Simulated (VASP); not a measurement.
The system is LuH2.

```xyz
3
Lattice="0.0000 2.5165 2.5165 2.5165 0.0000 2.5165 2.5165 2.5165 0.0000" Properties=species:S:1:pos:R:3 pbc="T T T"
Lu    0.0000    0.0000    0.0000
H     1.2583    1.2583    1.2583
H     3.7748    3.7748    3.7748
```

| Quantity | Value |
| --- | --- |
| Program | VASP 6.6.1 |
| Task | relaxation of cell and atoms |
| Functional | BLYP |
| Dispersion | D3(BJ) |
| Potentials or basis | VASP PAW PBE potentials, release 64 (Lu, H) |
| Cutoff | 600 eV |
| k mesh | 5 × 5 × 5, shifted |
| Occupations | methfessel-paxton, width 0.1 eV |
| Spin | no spin polarisation |

At the start: pressure -4.4 GPa; volume 10.62 Å³/atom.

Question: How do energy, volume and symmetry change on relaxing?

Answer: Over 3 steps the energy falls by 7.0 meV/atom and the volume is 10.12 Å³/atom (-4.8 %); space group Fm-3m (No. 225, to 0.1 Å) before and after.

The path:
```
step  energy change (eV)  largest force (eV/Å)  pressure (GPa)  volume (Å³)
   1              0.0000                0.0000           -4.38        31.87
   2             -0.0207                0.0000           -0.60        30.55
   3             -0.0210                0.0000            0.02        30.36
```

Final structure:
```xyz
3
Lattice="0.0000 2.4759 2.4759 2.4759 0.0000 2.4759 2.4759 2.4759 0.0000" Properties=species:S:1:pos:R:3 pbc="T T T"
Lu    2.4759    2.4759    0.0000
H     1.2380    1.2380    1.2380
H     3.7139    3.7139    3.7139
```

Caveat: the k points lie up to 0.44 Å⁻¹ apart in the final cell, too coarse for converged energies and pressures of a metal; the PAW data sets were made with another functional, which shifts forces and pressure a little; an odd number of electrons without spin polarisation forces a metal; a magnetic or distorted state may lie lower.

Cost: the BLYP+D3(BJ) cell relaxation behind this (3 atoms in its input) took 3.3 min on one MPI rank of Intel Xeon 6975P-C (Granite Rapids). The command was `mpirun -np 1 vasp_std > vasp.out`. The host was shared with other jobs, which can slow a run.
